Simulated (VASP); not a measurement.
# Fe (Fm-3m) in VASP: density of states with PBE

Aim: the density of states of Fe with PBE.

All numbers are computed with VASP 6.6.1; they aren't measurements. Logs are shortened: lines on timing, memory, paths and dates and some standing lists are left out, and cuts for length are marked.

### 1 The cell of the first run

Symmetry: Fm-3m, No. 225, cubic system. The conventional cell has a = 3.620 Å, b = 3.620 Å, c = 3.620 Å, α = 90.00°, β = 90.00°, γ = 90.00°. Within 3.4 Å of Fe (site symmetry m-3m) lie 12 Fe at 2.56 Å.

### 2 Density of states, PBE

POSCAR

```
Fe
1.0
    0.0000000000      1.8102000000      1.8102000000
    1.8102000000      0.0000000000      1.8102000000
    1.8102000000      1.8102000000      0.0000000000
Fe
1
Direct
    0.0000000000      0.0000000000      0.0000000000
```

INCAR.step1

```
  PREC = Accurate
  ENCUT = 520
  EDIFF = 1E-6
  ISMEAR = -1
  SIGMA = 0.1
  LREAL = False
  LASPH = True
  NELM = 60
  ALGO = Normal
  ISIF = 2
  LWAVE = False
  LCHARG = True
  LMAXMIX = 4
  GGA = PE
  NBANDS = 10
```

KPOINTS.step1

```
Automatic mesh
0
Gamma
  16 16 16
```

INCAR.step2

```
  PREC = Accurate
  ENCUT = 520
  EDIFF = 1E-6
  ISMEAR = -5
  SIGMA = 0.1
  LREAL = False
  LASPH = True
  NELM = 60
  ALGO = Normal
  ISIF = 2
  LWAVE = False
  LCHARG = False
  LMAXMIX = 4
  GGA = PE
  LORBIT = 10
  NEDOS = 2001
  ICHARG = 11
```

KPOINTS.step2

```
Automatic mesh
0
Gamma
  24 24 24
```

Potentials or basis: VASP PAW PBE potentials, release 64 (Fe).

On the command line:

```sh
$ cat potpaw_PBE.64/Fe/POTCAR > POTCAR
$ cp INCAR.step1 INCAR
$ cp KPOINTS.step1 KPOINTS
$ mpirun -np 1 vasp_std > vasp.out
$ cp INCAR.step2 INCAR
$ cp KPOINTS.step2 KPOINTS
$ mpirun -np 1 vasp_std > vasp.out
```

OUTCAR:

```text
PREC = Accurate
   ENCUT = 520
   EDIFF = 1E-6
   ISMEAR = -5
   LREAL = False
   LASPH = True
   NELM = 60
   ISIF = 2
   GGA = PE
   LORBIT = 10
   ICHARG = 11

 ion  position               nearest neighbor table
   1  0.000  0.000  0.000-

  LATTYP: Found a face centered cubic cell.
 ALAT       =     3.6204000000

  Lattice vectors:

 A1 = (   0.0000000000,   1.8102000000,   1.8102000000)
 A2 = (   1.8102000000,   0.0000000000,   1.8102000000)
 A3 = (   1.8102000000,   1.8102000000,   0.0000000000)

Analysis of symmetry for initial positions (statically):
=====================================================================
 Subroutine PRICEL returns:
 Original cell was already a primitive cell.

 Routine SETGRP: Setting up the symmetry group for a
 face centered cubic supercell.

 Subroutine GETGRP returns: Found 48 space group operations
 (whereof 48 operations were pure point group operations)
 out of a pool of 48 trial point group operations.

The static configuration has the point symmetry O_h .

Analysis of symmetry for dynamics (positions and initial velocities):
=====================================================================
 Subroutine PRICEL returns:
 Original cell was already a primitive cell.

 Routine SETGRP: Setting up the symmetry group for a
 face centered cubic supercell.

 Subroutine GETGRP returns: Found 48 space group operations
 (whereof 48 operations were pure point group operations)
 out of a pool of 48 trial point group operations.

The dynamic configuration has the point symmetry O_h .

 Subroutine INISYM returns: Found 48 space group operations
 (whereof 48 operations are pure point group operations),
 and found     1 'primitive' translations

----------------------------------------------------------------------------------------

                                     Primitive cell

  volume of cell :      11.8634

  direct lattice vectors                    reciprocal lattice vectors
     0.000000000  1.810200000  1.810200000    -0.276212573  0.276212573  0.276212573
     1.810200000  0.000000000  1.810200000     0.276212573 -0.276212573  0.276212573
     1.810200000  1.810200000  0.000000000     0.276212573  0.276212573 -0.276212573

  length of vectors
     2.560009391  2.560009391  2.560009391     0.478414210  0.478414210  0.478414210

  position of ions in fractional coordinates (direct lattice)
     0.000000000  0.000000000  0.000000000

  ion indices of the primitive-cell ions
   primitive index   ion index
                 1           1

----------------------------------------------------------------------------------------

 KPOINTS: Automatic mesh

Automatic generation of k-mesh.
 Grid dimensions read from file:
 generate k-points for:   24   24   24

 Generating k-lattice:

  Cartesian coordinates                     Fractional coordinates (reciprocal lattice)
    -0.011508857  0.011508857  0.011508857     0.041666667  0.000000000  0.000000000
     0.011508857 -0.011508857  0.011508857     0.000000000  0.041666667  0.000000000
     0.011508857  0.011508857 -0.011508857     0.000000000  0.000000000  0.041666667

  Length of vectors
     0.019933925  0.019933925  0.019933925

  Shift w.r.t. Gamma in fractional coordinates (k-lattice)
     0.000000000  0.000000000  0.000000000

 TETIRR: Found   1864 inequivalent tetrahedra from    82944

 Subroutine IBZKPT returns following result:
 ===========================================

 Found    413 irreducible k-points:

 Following reciprocal coordinates:
            Coordinates               Weight
  0.000000  0.000000  0.000000      1.000000
  0.041667  0.000000  0.000000      8.000000
  0.083333  0.000000  0.000000      8.000000
  0.125000  0.000000  0.000000      8.000000
  0.166667  0.000000  0.000000      8.000000
  0.208333  0.000000  0.000000      8.000000
[... 16 lines left out ...]
  0.416667  0.041667  0.000000     24.000000
  0.458333  0.041667  0.000000     24.000000
 [... further k-points ...]
   k-points           NKPTS =    413   k-points in BZ     NKDIM =    413   number of bands    NBANDS=      8
   number of dos      NEDOS =   2001   number of ions     NIONS =      1
   total plane-waves  NPLWV =   8000
   dimension x,y,z NGX =    20 NGY =   20 NGZ =   20
   dimension x,y,z NGXF=    40 NGYF=   40 NGZF=   40
   ions per type =               1
   NGX,Y,Z   is equivalent  to a cutoff of  12.99, 12.99, 12.99 a.u.
   NGXF,Y,Z  is equivalent  to a cutoff of  25.98, 25.98, 25.98 a.u.
 SYSTEM =  unknown system
   PREC   = accura    normal or accurate (medium, high low for compatibility)
   ISTART =      0    job   : 0-new  1-cont  2-samecut
   ICHARG =     11    charge: 1-file 2-atom 10-const
   ISPIN  =      1    spin polarized calculation?
   LNONCOLLINEAR =      F non collinear calculations
   LSORBIT =      F    spin-orbit coupling
   LASPH  =      T    aspherical Exc in radial PAW
   ENCUT  =  520.0 eV  38.22 Ry    6.18 a.u.   4.76  4.76  4.76*2*pi/ulx,y,z
   NELM   =     60;   NELMIN=  2; NELMDL=  0     # of ELM steps
   EDIFF  = 0.1E-05   stopping-criterion for ELM
   LREAL  =      F    real-space projection
   EDIFFG = 0.1E-04   stopping-criterion for IOM
   NSW    =      0    number of steps for IOM
   IBRION =     -1    ionic relax: 0-MD 1-quasi-New 2-CG
   NFREE  =      0    steps in history (QN), initial steepest desc. (CG)
   ISIF   =      2    stress and relaxation
   ISYM   =      2    0-nonsym 1-usesym 2-fastsym
   POTIM  = 0.5000    time-step for ionic-motion
   TEBEG  =    0.0;   TEEND  =   0.0 temperature during run
   PSTRESS=    0.0 pullay stress
   NELECT =       8.0000    total number of electrons
   NUPDOWN=      -1.0000    fix difference up-down
   EMIN   =  10.00;   EMAX   =-10.00  energy-range for DOS
   EFERMI =   0.00;   METHOD = LEGACY
   ISMEAR =    -5;   SIGMA  =   0.10  broadening in eV -4-tet -1-fermi 0-gaus
   EFERMI_NEDOS =   21; number of points for ismear=-14 and -15
   IALGO  =     38    algorithm
   IMIX   =      4    mixing-type and parameters
     AMIX     =   0.40;   BMIX     =  1.00
     AMIX_MAG =   1.60;   BMIX_MAG =  1.00
  volume/ion in A,a.u.               =      11.86        80.06
  Fermi-wavevector in a.u.,A,eV,Ry     =   1.435605  2.712900 28.041083  2.060961
  Thomas-Fermi vector in A             =   2.554885
   LORBIT       =     10    0 simple, 1 ext, 2 COOP (PROOUT), +10 PAW based schemes
   GGA     = PE    functional components
   LHFCALC =     F    Hartree Fock is set to
   AEXX    =    0.0000 exact exchange contribution
   IVDW    =     0    specifies the selected vdW correction
   LEPSILON=     F    determine dielectric tensor
   LRPA    =     F    only Hartree local field effects (RPA)
 non-spin polarized calculation
 Fermi weights with tetrahedron method with Bloechl corrections
  energy-cutoff  :      520.00
  volume of cell :       11.86
 maximum number of plane-waves:       332

 number of electron       8.0000005 magnetization

 Free energy of the ion-electron system (eV)
  ---------------------------------------------------
  ext. energy  EPLUGINS =         0.00000000
  ---------------------------------------------------
  free energy    TOTEN  =        -7.89989456 eV

  energy without entropy =       -7.89989456  energy(sigma->0) =       -7.89989456

 E-fermi :   5.2571     XC(G=0): -12.9243

 val. band max:        5.2762011415   @ k =   0.4583   0.0000   0.0000
 cond. band min:       5.2278755814   @ k =   0.2917   0.2917   0.0000
 fundamental gap:     -0.0483255601
 Fermi energy:         5.2570774261

 k-point     1 :       0.0000    0.0000    0.0000
  band No.  band energies     occupation
      1      -2.7396      2.00000
      2       3.9512      2.00000
      3       3.9512      2.00000
      4       3.9512      2.00000
      5       5.1951      2.00000
      6       5.1951      2.00000
      7      27.3391      0.00000
      8      31.7995      0.00000

 k-point     2 :       0.0417    0.0000    0.0000
  band No.  band energies     occupation
      1      -2.6735      2.00000
      2       3.9289      2.00000
      3       3.9691      2.00000
      4       3.9691      2.00000
      5       5.1866      2.00000
      6       5.1866      2.00000
      7      27.2346      0.00000
      8      30.8288      0.00000

 k-point     3 :       0.0833    0.0000    0.0000
  band No.  band energies     occupation
      1      -2.4773      2.00000
      2       3.8654      2.00000
      3       4.0187      2.00000
      4       4.0187      2.00000
      5       5.1654      2.00000
      6       5.1654      2.00000
      7      26.7318      0.00000
      8      29.4243      0.00000

 k-point     4 :       0.1250    0.0000    0.0000
  band No.  band energies     occupation
      1      -2.1569      2.00000
      2       3.7713      2.00000
      3       4.0877      2.00000
      4       4.0877      2.00000
      5       5.1440      2.00000
      6       5.1440      2.00000
      7      25.4610      0.00000
      8      28.6365      0.00000

 k-point     5 :       0.1667    0.0000    0.0000
  band No.  band energies     occupation
      1      -1.7237      2.00000
      2       3.6635      2.00000
      3       4.1530      2.00000
      4       4.1530      2.00000
      5       5.1448      2.00000
      6       5.1448      2.30705
      7      23.6972      0.00000
      8      28.2688      0.00000

 k-point     6 :       0.2083    0.0000    0.0000
  band No.  band energies     occupation
      1      -1.1971      2.00000
      2       3.5668      2.00000
      3       4.1867      2.00000
      4       4.1867      2.00000
      5       5.1942      1.99124
      6       5.1942      1.38586
      7      21.8155      0.00000
      8      27.9544      0.00000

 k-point     7 :       0.2500    0.0000    0.0000
  band No.  band energies     occupation
      1      -0.6099      2.00000
      2       3.5164      2.00000
      3       4.1737      2.00000
      4       4.1737      2.00000
      5       5.3042      0.84145
      6       5.3042      0.02459
      7      19.9462      0.00000
      8      27.5946      0.00000
[... 133 lines left out ...]
 k-point    20 :       0.2917    0.0417    0.0000
  band No.  band energies     occupation
      1      -0.1612      2.00000
      2       3.4903      2.00000
      3       4.1280      2.00000
      4       4.1735      2.00000
      5       5.3312      0.12572
      6       5.5179      0.00000
      7      18.7714      0.00000
      8      27.0638      0.00000

 k-point    21 :       0.3333    0.0417    0.0000
  band No.  band energies     occupation
      1       0.3901      2.00000
      2       3.6249      2.00000
      3       4.0515      2.00000
      4       4.1129      2.00000
      5       5.5398      0.00000
      6       5.6781      0.00000
      7      17.0266      0.00000
      8      26.6991      0.00000

 k-point    22 :       0.3750    0.0417    0.0000
  band No.  band energies     occupation
      1       0.8123      2.00000
      2       3.9234      2.00000
      3       3.9956      2.00000
      4       4.0451      2.00000
      5       5.7675      0.00000
      6       5.8317      0.00000
      7      15.4108      0.00000
      8      26.3642      0.00000

 k-point    23 :       0.4167    0.0417    0.0000
  band No.  band energies     occupation
      1       1.0689      2.00000
      2       3.9038      2.00000
      3       3.9835      2.00000
      4       4.4234      2.00000
      5       5.9563      0.00000
      6       6.0054      0.00000
      7      13.9887      0.00000
      8      26.0880      0.00000

 k-point    24 :       0.4583    0.0417    0.0000
  band No.  band energies     occupation
      1       1.1942      2.00000
      2       3.8612      2.00000
      3       3.9377      2.00000
      4       4.8868      2.00200
      5       6.0345      0.00000
      6       6.2488      0.00000
      7      12.8797      0.00000
      8      25.8915      0.00000

 [... further k-points ...]
[... 5 lines left out ...]
  --------------------------------------------------------------------------------------
  -------------------------------------------------------------------------------------
  Total       -2.4522522     -2.4522522     -2.4522522      0.0000000     -0.0000000      0.0000000
  in kB     -331.1814697   -331.1814697   -331.1814697      0.0000000     -0.0000000      0.0000000
  external PRESSURE =    -331.1814697 kB  Pullay stress =       0.0000000 kB

 VOLUME and BASIS-vectors are now :
 -----------------------------------------------------------------------------
  energy-cutoff  :      520.00
  volume of cell :       11.86
      direct lattice vectors                 reciprocal lattice vectors
     0.000000000  1.810200000  1.810200000    -0.276212573  0.276212573  0.276212573
     1.810200000  0.000000000  1.810200000     0.276212573 -0.276212573  0.276212573
     1.810200000  1.810200000  0.000000000     0.276212573  0.276212573 -0.276212573

 POSITION                                       TOTAL-FORCE (eV/Angst)
 -----------------------------------------------------------------------------------
      0.00000      0.00000      0.00000         0.000000      0.000000      0.000000
 -----------------------------------------------------------------------------------
    total drift:                                0.000000      0.000000     -0.000000

  FREE ENERGIE OF THE ION-ELECTRON SYSTEM (eV)
  ---------------------------------------------------
  free  energy   TOTEN  =        -7.8998945561 eV

  energy  without entropy=       -7.8998945561  energy(sigma->0) =       -7.89989456

 total charge

# of ion       s       p       d       tot
------------------------------------------
    1        0.467   0.495   6.209   7.171
```

Run time: 20 s. Hardware: 1 thread of Intel Xeon Platinum 8488C (Sapphire Rapids), shared host; peak memory 0.16 GiB.

What came out:

| Quantity | Value |
| --- | --- |
| Valence electrons inside the program's atomic spheres | Fe 7.17 |

Caveat: the run has no spin polarisation; tetrahedron occupations give inexact forces and stress in metals. Spin polarisation is off, so any magnetic state and its effect on volume and gap are missing.
